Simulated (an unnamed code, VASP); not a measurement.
SnP4 in VASP and in the unnamed code

```xyz
5
Lattice="4.7922 0.0000 0.0000 0.0000 4.7922 0.0000 0.0000 0.0000 4.7922" Properties=species:S:1:pos:R:3 pbc="T T T"
Sn    2.3961    2.3961    2.3961
P     0.0000    2.3961    2.3961
P     2.3961    0.0000    2.3961
P     2.3961    2.3961    0.0000
P     0.0000    0.0000    0.0000
```

Alike in both runs: task single point; functional PBE; k mesh 4 × 4 × 4; occupations gaussian, width 0.1 eV; no spin polarisation.

|  | VASP | unnamed code |
| --- | --- | --- |
| version | VASP 6.6.1 | unnamed code |
| potentials or method | VASP PAW PBE potentials, release 64 (Sn_d, P) | scalar-relativistic, plane waves, PAW |
| plane-wave cutoff (eV) | 520 | 420 |
| valence electrons in the cell | 34 | 34 |

```csv
,VASP,unnamed code,unnamed code less VASP
gap on the k mesh at the Fermi level (eV),none,none,-
pressure (GPa),7.2,7.3,+0.13
```

A gap of «none» marks a metal or a gap that the smearing closes. With one functional, cell and mesh, what is left measures potentials, basis and numerics.

Time and hardware:

- unnamed code: 4.9 s of wall time on 1 thread of an Intel Xeon at 2.5 GHz (Skylake/Cascade Lake), started by `dft run input.yaml --threads 1 --pin off --max-ram 2560MiB --backend cpu --events-out ev --progress --plain --runs-dir out`.

Each time is that of a single run on a host shared with other jobs, which can slow it. A time includes anything else that the run computed. The unnamed code was a development build.
